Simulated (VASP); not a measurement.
Here is a VASP 6.6.1 calculation.

The input POSCAR:

```
InGa14O24
1.0
    2.5289754500      1.4601046700      4.5413080100
   -5.0579508900      2.9202093400      9.0826160100
    0.0000000000     -5.8404185800      9.0826160400
In Ga O
1 14 24
Direct
    0.8595562900      0.4159594200      0.4203058400
    0.1387688800      0.0686535500      0.0741185900
    0.3188019200      0.1848370500      0.1830083800
    0.8544386900      0.4250789400      0.9355334800
    0.6498028300      0.3198582600      0.8247646700
    0.1560452300      0.0664408400      0.5751762900
    0.3676448500      0.1823137100      0.6618548300
    0.8626727300      0.9348387400      0.4225324300
    0.6522844100      0.8271079200      0.3161024600
    0.1637814300      0.5768772000      0.0615715100
    0.3709376400      0.6573968200      0.1865281500
    0.8494645000      0.9295755600      0.9275033500
    0.6396858100      0.8214849300      0.8260563000
    0.1301255600      0.5748600600      0.5772775300
    0.3573065900      0.6774018100      0.6740376500
    0.7426460300      0.2247084000      0.0273248900
    0.4540196300      0.0248160200      0.3706727700
    0.0768665300      0.3859404500      0.1992215900
    0.2574015900      0.2526062300      0.4879123300
    0.9737453300      0.1139518100      0.2644641500
    0.5447276800      0.4902287100      0.1094089200
    0.7670206000      0.1990022800      0.5418445700
    0.4441289700      0.0271508700      0.8735762000
    0.0546743000      0.3736088700      0.7241711300
    0.2532128200      0.2757941900      0.9689327900
    0.9434244800      0.1208649800      0.7878086100
    0.5367407700      0.4746990100      0.6355020400
    0.7501222600      0.7234944200      0.0247465700
    0.4120441700      0.5379398700      0.3861608600
    0.0657509700      0.8680395300      0.2197016100
    0.2524897600      0.7806828500      0.4731513500
    0.9463963500      0.6366736500      0.2662293200
    0.5631839600      0.9715763700      0.1208657000
    0.7466653000      0.7255188500      0.5256730800
    0.4515699500      0.5294647800      0.8666686400
    0.0565114400      0.8708637000      0.7241135200
    0.2448299600      0.7846323600      0.9631009500
    0.9408440900      0.6258974100      0.7762829400
    0.5643248200      0.9603066100      0.6272377700
```

File INCAR.step1:

```
PREC     = Accurate       # precision mode
ENCUT    = 580            # plane-wave cutoff, eV
ISMEAR   = -1             # smearing method
SIGMA    = 0.01           # smearing width, eV
LREAL    = Auto         
LASPH    = True           # aspherical terms in the spheres
NELM     = 120            # most SCF steps
NBANDS   = 194            # bands
NELECT   = 342.0        
GGA      = PE             # functional
ALGO     = Normal         # electronic algorithm
EDIFF    = 1E-5           # SCF threshold, eV
LWAVE    = True           # write WAVECAR
LCHARG   = False          # write CHGCAR
GGA_COMPAT= False
```

File INCAR.step2:

```
PREC     = Accurate       # precision mode
ENCUT    = 580            # plane-wave cutoff, eV
EDIFF    = 1E-6           # SCF threshold, eV
ISMEAR   = -1             # smearing method
SIGMA    = 0.01           # smearing width, eV
LREAL    = Auto         
LASPH    = True           # aspherical terms in the spheres
NELM     = 120            # most SCF steps
ALGO     = Normal         # electronic algorithm
ISIF     = 2              # what is computed and relaxed
LWAVE    = False          # write WAVECAR
LCHARG   = False          # write CHGCAR
METAGGA  = R2SCAN         # meta-GGA
LMIXTAU  = True         
NBANDS   = 194            # bands
NELECT   = 342.0        
ISTART   = 1            
GGA_COMPAT= False
```

The input KPOINTS:

```
Automatic mesh
0
Gamma
  1 1 1
  0.25 0.25 0.25
```

Potentials or basis: VASP PAW PBE potentials, release 64 (In_d, Ga_d, O).

Run with:

```sh
$ cat potpaw_PBE.64/In_d/POTCAR potpaw_PBE.64/Ga_d/POTCAR potpaw_PBE.64/O/POTCAR > POTCAR
$ cp INCAR.step1 INCAR
$ mpirun -np 1 vasp_std > vasp.out
$ cp INCAR.step2 INCAR
$ mpirun -np 1 vasp_std > vasp.out
```

(1) What does it give for the largest force?

## Answers

(1) 0.294 eV/Å.

Caveat: the k points lie up to 1.17 Å⁻¹ apart, too coarse for converged energies, forces and pressures; the cell carries a net charge on a neutralising background, which shifts energy and pressure; the PAW data sets were made with another functional, which shifts forces and pressure a little.

The r2SCAN single point behind this (39 atoms in its input) took 31 min of wall time on one MPI rank of virtual AMD Turin. The host was shared with other jobs.
